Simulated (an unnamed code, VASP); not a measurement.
**CoO: VASP beside the unnamed code**

The input INCAR:

```
PREC = Accurate ; ENCUT = 700
EDIFF = 1E-6 ; ISMEAR = 0
SIGMA = 0.02 ; LREAL = False
LASPH = True ; NELM = 200
ALGO = Normal ; ISIF = 2
LWAVE = False ; LCHARG = False
LMAXMIX = 4 ; LDAU = True
LDAUTYPE = 2 ; LDAUL = 2 -1
LDAUU = 3.32 0 ; LDAUJ = 0 0
LDAUPRINT = 1 ; GGA = PE
NBANDS = 18 ; GGA_COMPAT = False
```

File KPOINTS:

```
Automatic mesh
0
Gamma
  12 12 12
```

POSCAR

```
CoO
1.0
   -1.4876192741      1.4876192741      2.0787701130
    1.4876192741     -1.4876192741      2.0787701130
    1.4876192741      1.4876192741     -2.0787701130
Co O
1 1
Direct
    0.0000000000      0.0000000000      0.0000000000
    0.5000000000      0.5000000000      0.0000000000
```

Input for the unnamed code:

```yaml
crystal:
  lattice:
    - [-1.4876192741, 1.4876192741, 2.078770113]
    - [1.4876192741, -1.4876192741, 2.078770113]
    - [1.4876192741, 1.4876192741, -2.078770113]
  atoms:
    - { symbol: Co, position: [0.0, 0.0, 0.0] }
    - { symbol: O, position: [0.5, 0.5, 0.0] }
basis:
  ecutwfc: 420
kpoints:
  mp_grid: { grid: [12, 12, 12] }
hamiltonian:
  xc: pbe
  hubbard: { sites: [{ species: Co, l: d, u_eff: 3.32 }] }
scf:
  occupations: { method: gaussian, width: 0.02 }
output:
  forces: true
  stress: true
  eigenvalues: true
```

Alike in both runs: task single point; functional PBE; k mesh 12 × 12 × 12; occupations gaussian, width 0.02 eV; no spin polarisation; Hubbard terms Co d U = 3.32 eV.

|  | VASP | unnamed code |
| --- | --- | --- |
| version | VASP 6.6.1 | unnamed code |
| potentials or method | VASP PAW PBE potentials, release 64 (Co_sv, O) | scalar-relativistic, plane waves, PAW |
| plane-wave cutoff (eV) | 700 | 420 |
| valence electrons in the cell | 23 | 23 |

```tsv
	VASP	unnamed code	unnamed code less VASP
gap on the k mesh at the Fermi level (eV)	none	none	-
pressure (GPa)	-12.3	-11.2	+1.09
```

The programs project onto different local orbitals, so the same U acts differently, and such runs can settle in different states. A gap of «none» marks a metal or a gap that the smearing closes. The unnamed code's warnings: filled band counts differ across k points.

Run times:

|  | VASP | unnamed code |
| --- | --- | --- |
| wall time | not given | 5.1 s |
| run on | 1 core | 1 thread |
| processor | Intel Xeon Platinum 8488C (Sapphire Rapids) | Arm Neoverse V2 |
| launch command | `mpirun -np 1 vasp_std > vasp.out` | `dft run input.yaml --threads 1 --pin off --max-ram 2560MiB --backend cpu --events-out ev --progress --plain --runs-dir out` |

Each run was timed once on a host shared with other jobs, which can slow it. A run may also have computed things that aren't shown. The unnamed code was a development build. These times show the scale of the cost.
